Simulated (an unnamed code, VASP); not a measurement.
## Si3N4: VASP beside the unnamed code

```
Si N
1.0
     7.75224    0.00000    0.00000
    -3.87612    6.71364    0.00000
     0.00000    0.00000    5.61885
Si N
12 16
Direct
  0.08184 0.56959 0.19640
  0.48775 0.91816 0.19640
  0.91377 0.16719 0.98848
  0.56959 0.08184 0.69640
  0.08623 0.25342 0.48848
  0.16719 0.91377 0.48848
  0.43041 0.51224 0.19640
  0.74658 0.83281 0.48848
  0.91816 0.48775 0.69640
  0.51224 0.43041 0.69640
  0.83281 0.74658 0.98848
  0.25342 0.08623 0.98848
  0.34445 0.39000 0.46907
  0.04555 0.65555 0.46907
  0.39000 0.34445 0.96907
  0.61000 0.95445 0.46907
  0.00000 0.00000 0.98901
  0.99638 0.31473 0.73485
  0.00000 0.00000 0.48901
  0.66667 0.33333 0.64075
  0.68165 0.68527 0.23485
  0.65555 0.04555 0.96907
  0.95445 0.61000 0.96907
  0.33333 0.66667 0.14075
  0.00362 0.31835 0.23485
  0.31835 0.00362 0.73485
  0.68527 0.68165 0.73485
  0.31473 0.99638 0.23485
```

Alike in both runs: task electric field gradients; functional r2SCAN; k mesh 4 × 4 × 5; occupations fermi-dirac, width 0.02 eV; no spin polarisation.

|  | VASP | unnamed code |
| --- | --- | --- |
| version | VASP 6.6.1 | unnamed code |
| potentials or method | VASP PAW PBE potentials, release 64 (Si, N) | plane-wave PAW, scalar-relativistic |
| plane-wave cutoff (eV) | 520 | 500 |
| valence electrons in the cell | 128 | 128 |

```tsv
	VASP	unnamed code	unnamed code less VASP
gap on the k mesh at the Fermi level (eV)	5.34	5.34	+0.002
pressure (GPa)	-0.1	0.0	+0.17
rms of the force components (eV/Å)	0.021	0.022	+0.0008
size of Vzz on the site where it differs most (V/Å²)	34.1	37.2	+3.13
```

VASP's potentials were made for PBE, not for r2SCAN. Atom by atom the forces differ by 0.004 eV/Å (rms over components). The functional is the same, so the differences come from potentials, cutoffs and numerics.

How long it took:

|  | VASP | unnamed code |
| --- | --- | --- |
| wall time | not given | 127 s |
| run on | 1 core | 1 thread |
| processor | AMD EPYC 7R43 (Zen 3) | Arm Neoverse V2 |
| launch command | `mpirun -np 1 vasp_std > vasp.out` | `dft run input.yaml --threads 1 --pin off --max-ram 2560MiB --backend cpu --events-out ev --progress --plain --runs-dir out` |

Each run was timed once on a shared host, so it is rough. A time includes anything else that the run computed. The unnamed code was a development build. These times show the scale of the cost.
